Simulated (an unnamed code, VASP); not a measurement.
## One calculation of Co, two programs

```xyz
2
Lattice="2.5054 0.0000 0.0000 -1.2527 2.1697 0.0000 0.0000 0.0000 4.1302" Properties=species:S:1:pos:R:3 pbc="T T T"
Co    0.0000    1.4465    1.0325
Co    1.2527    0.7232    3.0976
```

Change from the starting cell: z stretched by +1 %, ions relaxed.

Alike in both runs: functional PBE; k mesh 21 × 21 × 11; occupations fermi-dirac, width 0.05 eV; collinear spin.

The unnamed code relaxed the structure, and its values are those at the end. VASP's run is a single point on that final structure, the one shown.

|  | VASP | unnamed code |
| --- | --- | --- |
| version | VASP 6.6.1 | unnamed code |
| potentials or method | VASP PAW PBE potentials, release 64 (Co) | plane-wave PAW, scalar-relativistic |
| plane-wave cutoff (eV) | 520 | 420 |
| valence electrons in the cell | 18 | 34 |

|  | VASP | unnamed code | unnamed code less VASP |
| --- | --- | --- | --- |
| pressure (GPa) | -7.0 | -6.3 | +0.66 |
| net moment per atom (μB) | 1.64 | 1.65 | +0.014 |
| size of the moment on the site where the two differ most (μB) | 1.66 | 1.73 | +0.065 |

Site moments also hang on the region over which each program counts them. VASP's potentials hold 18 valence electrons a cell and the unnamed code's 34, so a difference there can come from the potentials and not from the codes. The unnamed code's warnings: stress scf threshold loose.

Cost of the runs:

- unnamed code: 21 s of wall time on 1 thread of an Intel Xeon Platinum 8375C (Ice Lake), started by `dft run input.yaml --threads 1 --pin off --max-ram 3072MiB --backend cpu --events-out ev --progress --plain --runs-dir out`.

Each time is that of a single run on a shared host, so it is rough. The unnamed code's time covers its whole relaxation. The unnamed code was a development build.
